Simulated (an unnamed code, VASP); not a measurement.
# One calculation of Si3S2, two programs

```
Si S
1.0
     4.72788    0.00000    0.00000
     0.00000    4.72788    0.00000
     0.00000    0.00000    4.72788
Si S
3 2
Direct
  0.50000 0.00000 0.00000
  0.00000 0.50000 0.00000
  0.00000 0.00000 0.50000
  0.50000 0.50000 0.50000
  0.00000 0.00000 0.00000
```

Change from the starting cell: species swapped into the Tl2F3 type (Pm-3m, No. 221).

Alike in both runs: functional PBE; k mesh 8 × 8 × 8; occupations gaussian, width 0.1 eV; no spin polarisation.

The unnamed code relaxed the structure, and its values are those at the end. VASP's run is a single point on that final structure, the one shown.

```csv
,VASP,unnamed code
version,VASP 6.6.1,unnamed code
potentials or method,"VASP PAW PBE potentials, release 64 (Si, S)","scalar-relativistic, plane waves, PAW"
plane-wave cutoff (eV),520,420
valence electrons in the cell,24,24
```

VASP gave:

| Quantity | Value |
| --- | --- |
| gap on the k mesh at the Fermi level (eV) | none |
| pressure (GPa) | 0.1 |

**Question.** Estimate the unnamed code's values.

**Answer.** gap on the k mesh at the Fermi level (eV): none; pressure (GPa): 0.0.

A gap of «none» marks a metal or a gap that the smearing closes. With one functional, cell and mesh, what is left measures potentials, basis and numerics.

Cost of the runs:

|  | unnamed code | VASP |
| --- | --- | --- |
| wall time | 71 s | not given |
| run on | 1 thread | 1 core |
| processor | AMD EPYC (Zen 3) | Intel Xeon Platinum 8488C (Sapphire Rapids) |
| launch command | `dft run input.yaml --threads 1 --pin off --max-ram 2560MiB --backend cpu --events-out ev --progress --plain --runs-dir out` | `mpirun -np 1 vasp_std > vasp.out` |

Each time is that of a single run on a host shared with other jobs, which can slow it. The unnamed code's time covers its whole relaxation, of 7 steps. The unnamed code was a development build.
